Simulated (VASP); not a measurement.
# HfN (Fm-3m) in VASP: elastic constants with PBEsol

Aim: the elastic constants of HfN with PBEsol.

Program: VASP 6.6.1. These are calculated values, not measurements. Logs are shortened: lines on timing, memory, paths and dates and some standing lists are left out, and cuts for length are marked.

### 1 The cell of the first run

The structure is cubic, space group Fm-3m (No. 225). Conventional cell: a = 4.502 Å, b = 4.502 Å, c = 4.502 Å, α = 90.00°, β = 90.00°, γ = 90.00°. Hf (site symmetry m-3m) has 6 N at 2.25 Å within 3.0 Å. Within 3.0 Å of N (site symmetry m-3m) lie 6 Hf at 2.25 Å.

### 2 Elastic constants, PBEsol

Input file INCAR:

```
PREC = Accurate
ENCUT = 600
EDIFF = 1E-8
ISMEAR = -1
SIGMA = 0.15
LREAL = F
LASPH = T
NELM = 60
ALGO = Normal
ISIF = 3
LWAVE = F
LCHARG = F
GGA = PS
IBRION = 6
NFREE = 2
POTIM = 0.015
NSW = 1
```

Input file KPOINTS:

```
regular mesh
0
Gamma
  16 16 16
```

Input file POSCAR:

```
HfN
1.0
    0.0000000000      2.2511636249      2.2511636249
    2.2511636249      0.0000000000      2.2511636249
    2.2511636249      2.2511636249      0.0000000000
Hf N
1 1
Direct
    0.0000000000      0.0000000000      0.0000000000
    0.5000000000      0.5000000000      0.5000000000
```

Potentials or basis: VASP PAW PBE potentials, release 64 (Hf_pv, N).

The run is started by

```
$ cat potpaw_PBE.64/Hf_pv/POTCAR potpaw_PBE.64/N/POTCAR > POTCAR
$ mpirun -np 1 vasp_std > vasp.out
```

OUTCAR:

```text
PREC = Accurate
   ENCUT = 600
   EDIFF = 1E-8
   ISMEAR = -1
   LREAL = F
   LASPH = T
   NELM = 60
   ISIF = 3
   GGA = PS
   IBRION = 6
   NFREE = 2
   POTIM = 0.015
   NSW = 1

 ion  position               nearest neighbor table
   1  0.000  0.000  0.000-   2 2.25   2 2.25   2 2.25   2 2.25   2 2.25   2 2.25
   2  0.500  0.500  0.500-   1 2.25   1 2.25   1 2.25   1 2.25   1 2.25   1 2.25

  LATTYP: Found a face centered cubic cell.
 ALAT       =     4.5023272498

  Lattice vectors:

 A1 = (   0.0000000000,   2.2511636249,   2.2511636249)
 A2 = (   2.2511636249,   0.0000000000,   2.2511636249)
 A3 = (   2.2511636249,   2.2511636249,   0.0000000000)

Analysis of symmetry for initial positions (statically):
=====================================================================
 Subroutine PRICEL returns:
 Original cell was already a primitive cell.

 Routine SETGRP: Setting up the symmetry group for a
 face centered cubic supercell.

 Subroutine GETGRP returns: Found 48 space group operations
 (whereof 48 operations were pure point group operations)
 out of a pool of 48 trial point group operations.

The static configuration has the point symmetry O_h .

Analysis of symmetry for dynamics (positions and initial velocities):
=====================================================================
 Subroutine PRICEL returns:
 Original cell was already a primitive cell.

 Routine SETGRP: Setting up the symmetry group for a
 face centered cubic supercell.

 Subroutine GETGRP returns: Found 48 space group operations
 (whereof 48 operations were pure point group operations)
 out of a pool of 48 trial point group operations.

The dynamic configuration has the point symmetry O_h .

 Subroutine INISYM returns: Found 48 space group operations
 (whereof 48 operations are pure point group operations),
 and found     1 'primitive' translations

----------------------------------------------------------------------------------------

                                     Primitive cell

  volume of cell :      22.8166

  direct lattice vectors                    reciprocal lattice vectors
     0.000000000  2.251163625  2.251163625    -0.222107356  0.222107356  0.222107356
     2.251163625  0.000000000  2.251163625     0.222107356 -0.222107356  0.222107356
     2.251163625  2.251163625  0.000000000     0.222107356  0.222107356 -0.222107356

  length of vectors
     3.183626129  3.183626129  3.183626129     0.384701225  0.384701225  0.384701225

  position of ions in fractional coordinates (direct lattice)
     0.000000000  0.000000000  0.000000000
     0.500000000  0.500000000  0.500000000

  ion indices of the primitive-cell ions
   primitive index   ion index
                 1           1
                 2           2

----------------------------------------------------------------------------------------

 KPOINTS: regular mesh

Automatic generation of k-mesh.
 Grid dimensions read from file:
 generate k-points for:   16   16   16

 Generating k-lattice:

  Cartesian coordinates                     Fractional coordinates (reciprocal lattice)
    -0.013881710  0.013881710  0.013881710     0.062500000  0.000000000  0.000000000
     0.013881710 -0.013881710  0.013881710     0.000000000  0.062500000  0.000000000
[... 110 lines left out ...]

  FORCE on cell =-STRESS in cart. coord.  units (eV):
  Direction    XX          YY          ZZ          XY          YZ          ZX
  --------------------------------------------------------------------------------------
  -------------------------------------------------------------------------------------
  Total       -0.3239535     -0.3239535     -0.3239535      0.0000000     -0.0000000      0.0000000
  in kB      -22.7479429    -22.7479429    -22.7479429      0.0000000     -0.0000000      0.0000000
  external PRESSURE =     -22.7479429 kB  Pullay stress =       0.0000000 kB
[... 89 lines left out ...]
  FREE ENERGIE OF THE ION-ELECTRON SYSTEM (eV)
  ---------------------------------------------------
  free  energy   TOTEN  =       -23.0107474588 eV

  energy  without entropy=      -22.9686814666  energy(sigma->0) =      -22.98971446

[... ionic steps 4 to 14 ...]

--------------------------------------- Ionic step       15  -------------------------------------------

 number of electron      15.0000001 magnetization

------------------------ aborting loop because EDIFF is reached ----------------------------------------
[... 67 lines left out ...]
--------------------------------------- Ionic step       17  -------------------------------------------

 number of electron      15.0000002 magnetization

 Free energy of the ion-electron system (eV)
  ---------------------------------------------------
  ext. energy  EPLUGINS =         0.00000000
  ---------------------------------------------------
  free energy    TOTEN  =       -23.01517197 eV

  energy without entropy =      -22.97235989  energy(sigma->0) =      -22.99376593

 E-fermi :   8.2875     XC(G=0): -12.9483

 val. band max:        8.2864388201   @ k =   0.0000   0.3750   0.1250
 cond. band min:       8.2917068401   @ k =   0.0625   0.0625   0.0000
 fundamental gap:      0.0052680200
 Fermi energy:         8.2875470170

 k-point     1 :       0.0000    0.0000    0.0000
  band No.  band energies     occupation
      1     -22.7258      2.00000
      2     -22.7254      2.00000
      3     -22.7254      2.00000
      4      -9.2099      2.00000
      5       5.2911      2.00000
      6       5.2911      2.00000
      7       5.2916      2.00000
      8       7.9152      1.84579
      9       7.9195      1.84164
     10       7.9195      1.84164
     11      10.2030      0.00001
[... 309 lines left out ...]
 k-point    24 :      -0.0625    0.0625    0.0000
  band No.  band energies     occupation
      1     -22.8272      2.00000
      2     -22.7507      2.00000
      3     -22.7275      2.00000
      4      -8.9653      2.00000
      5       4.2542      2.00000
      6       4.6117      2.00000
      7       4.9283      2.00000
      8       8.0628      1.63462
      9       8.1233      1.49861
     10       8.5448      0.30495
     11      10.3962      0.00000

 [... further k-points ...]

------------------------ aborting loop because EDIFF is reached ----------------------------------------

  FORCE on cell =-STRESS in cart. coord.  units (eV):
  Direction    XX          YY          ZZ          XY          YZ          ZX
  --------------------------------------------------------------------------------------
  -------------------------------------------------------------------------------------
  Total       -0.3111782     -0.3239664     -0.3239664     -0.0000000     -0.0000000      0.0000000
  in kB      -21.8508580    -22.7488439    -22.7488439     -0.0000000     -0.0000000      0.0000000
  external PRESSURE =     -22.4495152 kB  Pullay stress =       0.0000000 kB
[... 17 lines left out ...]
  FREE ENERGIE OF THE ION-ELECTRON SYSTEM (eV)
  ---------------------------------------------------
  free  energy   TOTEN  =       -23.0151719683 eV

  energy  without entropy=      -22.9723598874  energy(sigma->0) =      -22.99376593

 INTERNAL STRAIN TENSORS FROM STRAINED CELLS
 ============================================

 INTERNAL STRAIN TENSOR FOR ION    1 for displacements in x,y,z  (eV/Angst):
          X           Y           Z          XY          YZ          ZX
  --------------------------------------------------------------------------------
  x     0.00000     0.00000     0.00000     0.00000     0.00000    -0.00000
  y    -0.00000     0.00000    -0.00000    -0.00000     0.00000    -0.00000
  z    -0.00000    -0.00000     0.00000     0.00000    -0.00000     0.00000

 INTERNAL STRAIN TENSORS FROM DISPLACED ATOMS
 ============================================

 INTERNAL STRAIN TENSOR FOR ION    1 for displacements in x,y,z  (eV/Angst):
          X           Y           Z          XY          YZ          ZX
  --------------------------------------------------------------------------------
  x     0.00000     0.00000     0.00000     0.00000     0.00000     0.00000
  y     0.00000     0.00000     0.00000     0.00000     0.00000     0.00000
  z     0.00000     0.00000     0.00000     0.00000     0.00000     0.00000

 INTERNAL STRAIN TENSOR FOR ION    2 for displacements in x,y,z  (eV/Angst):
          X           Y           Z          XY          YZ          ZX
  --------------------------------------------------------------------------------
  x     0.00000     0.00000     0.00000     0.00000     0.00000     0.00000
  y     0.00000     0.00000     0.00000     0.00000     0.00000     0.00000
  z     0.00000     0.00000     0.00000     0.00000     0.00000     0.00000

 Eigenvectors and eigenvalues of the dynamical matrix
 ----------------------------------------------------

   1 f  =   15.046569 THz    94.540380 2PiTHz  501.899512 cm-1    62.227581 meV
             X         Y         Z           dx          dy          dz
      0.000000  0.000000  0.000000     0.000000    0.269717    0.000000
      2.251164  2.251164  2.251164     0.000000   -0.962940    0.000000
[... 21 lines left out ...]
   6 f/i=    0.000327 THz     0.002053 2PiTHz    0.010900 cm-1     0.001351 meV
             X         Y         Z           dx          dy          dz
      0.000000  0.000000  0.000000     0.000000    0.000000    0.962940
      2.251164  2.251164  2.251164     0.000000    0.000000    0.269717

--------------------------------------------------------------------------------------------------------

 ELASTIC MODULI CONTR FROM IONIC RELAXATION (kBar)
 Direction    XX          YY          ZZ          XY          YZ          ZX
 --------------------------------------------------------------------------------
 XX           0.0000      0.0000      0.0000      0.0000      0.0000      0.0000
 YY           0.0000      0.0000      0.0000      0.0000      0.0000      0.0000
 ZZ           0.0000      0.0000      0.0000      0.0000      0.0000      0.0000
 XY           0.0000      0.0000      0.0000      0.0000      0.0000      0.0000
 YZ           0.0000      0.0000      0.0000      0.0000      0.0000      0.0000
 ZX           0.0000      0.0000      0.0000      0.0000      0.0000      0.0000
 --------------------------------------------------------------------------------

 TOTAL ELASTIC MODULI (kBar)
 Direction    XX          YY          ZZ          XY          YZ          ZX
 --------------------------------------------------------------------------------
 XX        6298.3479   1113.9316   1113.9316     -0.0000      0.0000      0.0000
 YY        1113.9316   6298.3479   1113.9316      0.0000      0.0000     -0.0000
 ZZ        1113.9316   1113.9316   6298.3479      0.0000     -0.0000      0.0000
 XY          -0.0000      0.0000      0.0000   1270.1094      0.0000     -0.0000
 YZ           0.0000      0.0000     -0.0000      0.0000   1270.1094      0.0000
 ZX           0.0000     -0.0000      0.0000     -0.0000      0.0000   1270.1094
 --------------------------------------------------------------------------------
```

It took 18 min on 1 thread of Intel Xeon 6975P-C (Granite Rapids), shared host; peak memory 0.73 GiB.

Results:

```yaml
Elastic_constants_C11_C12_C44: 628, 109, 127 GPa
Voigt_bulk_modulus: 282 GPa
Highest_phonon_frequency_at_Γ: 502 cm⁻¹
```

Phonon frequencies in cm⁻¹ (negative: imaginary):
```tsv
q point	frequencies
(0.000, 0.000, 0.000)	0 0 0 502 502 502
```

Elastic tensor in Voigt notation (GPa, in the Cartesian axes of the cell as first typed):
```
628 109 109   0   0   0
109 628 109   0   0   0
109 109 628   0   0   0
  0   0   0 127   0   0
  0   0   0   0 127   0
  0   0   0   0   0 127
```

Clamped-ion elastic tensor (GPa):
```
628 109 109   0   0   0
109 628 109   0   0   0
109 109 628   0   0   0
  0   0   0 127   0   0
  0   0   0   0 127   0
  0   0   0   0   0 127
```

On the elastic constants: the cell is under a tension of 2.3 GPa (a pressure of −2.3 GPa), the mean of the first three numbers on OUTCAR's first "in kB" line. By convention, VASP's IBRION = 6 tables give the curvature of the energy in logarithmic strain, while the moduli and stability follow from the slopes of stress against strain. In a stressed cell the two differ by the pressure in the nine constants of the upper-left block (C11, C12, …, C33). So 2.3 GPa was taken from those nine, and the others, such as C44, are unchanged. That makes C11 628 GPa in place of 630, and the Voigt bulk modulus 282 GPa in place of 284. The table in the OUTCAR excerpt is as VASP printed it.

Caveat: the cell is under stress, which shifts elastic constants; the PAW data sets were made with another functional, which shifts forces and pressure a little; spin-orbit coupling is left out, which moves the levels of the heavy elements.
